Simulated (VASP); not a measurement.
Input of a VASP 6.6.1 run:

File INCAR:

```
  PREC = Accurate
  ENCUT = 520
  EDIFF = 1E-6
  ISMEAR = 0
  SIGMA = 0.1
  LREAL = False
  LASPH = True
  NELM = 120
  ALGO = Normal
  ISIF = 2
  LWAVE = False
  LCHARG = False
  GGA = CA
  NBANDS = 22
  GGA_COMPAT = False
```

KPOINTS

```
Automatic mesh
0
Gamma
  3 3 2
```

File POSCAR:

```
Mg4S3
1.0
    8.0692440000      0.0000000000      0.0000000000
   -2.0173110000      3.4940850000      0.0000000000
    0.0000000000      0.0000000000      6.4322940000
Mg S
4 3
Direct
    0.3333333333      0.3333333333      0.4957550137
    0.1666666667      0.6666666667      0.9957550137
    0.8333333333      0.3333333333      0.4957550137
    0.6666666667      0.6666666667      0.9957550137
    0.3350411822      0.3350410766      0.8795168567
    0.6666666667      0.6666666667      0.3792440147
    0.8333333333      0.3333333333      0.8792440147
```

Potentials or basis: VASP PAW LDA potentials, release 64 (Mg, S).

Command:

```bash
$ cat potpaw_LDA.64/Mg/POTCAR potpaw_LDA.64/S/POTCAR > POTCAR
$ mpirun -np 1 vasp_std > vasp.out
```

Task: What does it give for the band gap on the k mesh?

Result: 1.26 eV.

Task: Estimate the largest force.

Result: 0.667 eV/Å.

Forces in eV/Å, atoms in the order of the input:
```
Mg  -0.500 -0.289 -0.334
Mg   0.013  0.007  0.402
Mg   0.396  0.229 -0.082
Mg   0.046  0.026  0.084
S   -0.001 -0.001 -0.002
S    0.054  0.031 -0.027
S   -0.007 -0.004 -0.042
```

Caveat: the k points lie up to 0.52 Å⁻¹ apart. A k mesh can miss the band edges.

The LDA single point behind this (7 atoms in its input) took 31 s on one MPI rank of Intel Xeon 8481C. The host was shared with other jobs, which can slow a run.
